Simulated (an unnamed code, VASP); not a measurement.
**Si6Ni8B: VASP beside the unnamed code**

```
Si B Ni
1.0
     0.00000    3.39706    5.59850
     5.13841    0.00000    5.59850
     5.13841    3.39706    0.00000
Si B Ni
6 1 8
Direct
  0.30864 0.27873 0.46176
  0.75230 0.83843 0.00449
  0.23515 0.17858 0.00044
  0.70150 0.70849 0.53255
  0.66922 0.24194 0.08172
  0.33093 0.76721 0.92535
  0.21079 0.70915 0.56559
  0.19156 0.52190 0.98404
  0.80459 0.95039 0.55203
  0.20778 0.02882 0.46693
  0.79194 0.51125 0.98742
  0.05067 0.75151 0.26391
  0.49599 0.30544 0.70680
  0.47044 0.72303 0.28570
  0.96749 0.23447 0.75811
```

Alike in both runs: functional PBE; k mesh 4 × 4 × 4; occupations methfessel-paxton of order 1, width 0.1 eV; no spin polarisation.

The unnamed code relaxed the structure, and its values are those at the end. VASP's run is a single point on that final structure, the one shown.

```csv
,VASP,unnamed code
version,VASP 6.6.1,unnamed code
potentials or method,"VASP PAW PBE potentials, release 64 (Si, B, Ni)",plane-wave PAW DFT
plane-wave cutoff (eV),520,420
valence electrons in the cell,107,171
```

|  | VASP | unnamed code | unnamed code less VASP |
| --- | --- | --- | --- |
| rms of the force components (eV/Å) | 0.007 | 0.003 | -0.0042 |

VASP's potentials hold 107 valence electrons a cell and the unnamed code's 171, so a difference there can come from the potentials and not from the codes.

Run times:

|  | VASP | unnamed code |
| --- | --- | --- |
| wall time | not given | 76 s |
| run on | 1 core | 4 threads |
| processor | virtual AMD Turin | Intel Xeon Platinum 8488C (Sapphire Rapids) |
| launch command | `mpirun -np 1 vasp_std > vasp.out` | `dft run input.yaml --threads 4 --pin off --max-ram 9420MiB --backend cpu --events-out ev --progress --plain --runs-dir out` |

Each run was timed once on a host shared with other jobs, which can slow it. The unnamed code's time covers its whole relaxation, of 8 steps. The unnamed code was a development build. These times show the scale of the cost.
